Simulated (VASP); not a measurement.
A run of VASP 6.6.1 is set up as follows.

The input INCAR:

```
SYSTEM = MgF2
PREC = Accurate
ENCUT = 520
EDIFF = 1E-6
ISMEAR = 1
SIGMA = 0.15
LREAL = .False.
LASPH = .True.
NELM = 100
ALGO = Normal
ISIF = 2
LWAVE = .False.
LCHARG = .False.
GGA = PE
NBANDS = 44
```

File KPOINTS:

```
regular mesh
0
Gamma
  3 3 3
  0 0 0
```

File POSCAR:

```
MgF2
1.0
    4.6323450000      0.0333360000      0.9181560000
   -0.6022650000      4.9411500000      0.1744930000
    0.1753570000      0.1646010000      5.3930130000
Mg F
4 8
Direct
    0.5915096009      0.4048074061      0.9924199797
    0.7690809596      1.0018846923      0.5264389010
    0.0001048912     -0.1210777713      1.1106611308
    0.3676003373      0.1006623088      0.4795177902
    0.3905426701      0.7615299007      0.1898493972
    1.0107517185      0.1393461679      0.3432862695
    0.9757260528      0.4017556508      0.7427856602
    0.6512936694      0.8011902670     -0.2040073487
    0.7015096419      1.1316420261      0.2260343339
    0.3631062579      0.3919253052      0.7414157148
    0.1661229988      0.8519412082      0.6924977549
    0.0216543071      0.5609546707      0.1803814129
```

Potentials or basis: VASP PAW PBE potentials, release 64 (Mg, F).

Run with:

```console
$ cat potpaw_PBE.64/Mg/POTCAR potpaw_PBE.64/F/POTCAR > POTCAR
$ mpirun -np 1 vasp_std > vasp.out
```

**Question.** Predict the band gap on the k mesh.

**Answer.** 1.07 eV, direct.

**Question.** Predict the largest force.

**Answer.** 25.647 eV/Å.

Stress tensor (GPa, compression positive):
```
 77.21  24.35  -2.22
 24.35  32.96 -19.42
 -2.22 -19.42  37.48
```

Caveat: the k points lie up to 0.46 Å⁻¹ apart.

Cost: the PBE single point behind this (12 atoms in its input) took 41 s (wall time) on one MPI rank of Intel Xeon 6975P-C (Granite Rapids). The host was shared with other jobs.
